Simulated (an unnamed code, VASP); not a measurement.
# Zn3Ge2P6: VASP beside the unnamed code

```xyz
11
Lattice="3.4076 1.9674 4.9298 -3.4076 1.9674 4.9298 0.0000 -3.9347 4.9298" Properties=species:S:1:pos:R:3 pbc="T T T"
Ge    0.0000    0.0000    4.4054
Ge    0.0000    0.0000   10.3841
P     1.8222   -1.0520    9.1808
P     0.0000    2.1041    9.1808
P    -1.8222   -1.0520    9.1808
P    -1.8222    1.0520    5.6087
P     1.8222    1.0520    5.6087
P     0.0000   -2.1041    5.6087
Zn    0.0000   -1.9674    2.4649
Zn    1.7038    0.9837    2.4649
Zn   -1.7038    0.9837    2.4649
```

Alike in both runs: functional PBE; dispersion D3(BJ); k mesh 3 × 3 × 3; occupations gaussian, width 0.1 eV; no spin polarisation.

The unnamed code relaxed the structure, and its values are those at the end. VASP's run is a single point on that final structure, the one shown.

```csv
,VASP,unnamed code
version,VASP 6.6.1,unnamed code
potentials or method,"VASP PAW PBE potentials, release 64 (Ge_d, P, Zn)","scalar-relativistic, plane waves, PAW"
plane-wave cutoff (eV),520,420
valence electrons in the cell,94,94
```

|  | VASP | unnamed code | unnamed code less VASP |
| --- | --- | --- | --- |
| gap on the k mesh at the Fermi level (eV) | none | none | - |
| pressure (GPa) | 0.0 | 0.0 | +0.06 |
| rms of the force components (eV/Å) | 0.018 | 0.004 | -0.0136 |

A gap of «none» marks a metal or a gap that the smearing closes.

The k mesh is coarse, so the values compare programs but aren't converged.

Run times:

|  | VASP | unnamed code |
| --- | --- | --- |
| wall time | not given | 77 s |
| run on | 1 core | 2 threads |
| processor | Intel Xeon Platinum 8375C (Ice Lake) | Arm Neoverse V1 |
| launch command | `mpirun -np 1 vasp_std > vasp.out` | `dft run input.yaml --threads 2 --pin off --max-ram 5120MiB --backend cpu --events-out ev --progress --plain --runs-dir out` |

Each time is that of a single run on a host shared with other jobs, which can slow it. The unnamed code's time covers its whole relaxation, of 19 steps. The unnamed code was a development build. These times show the scale of the cost.
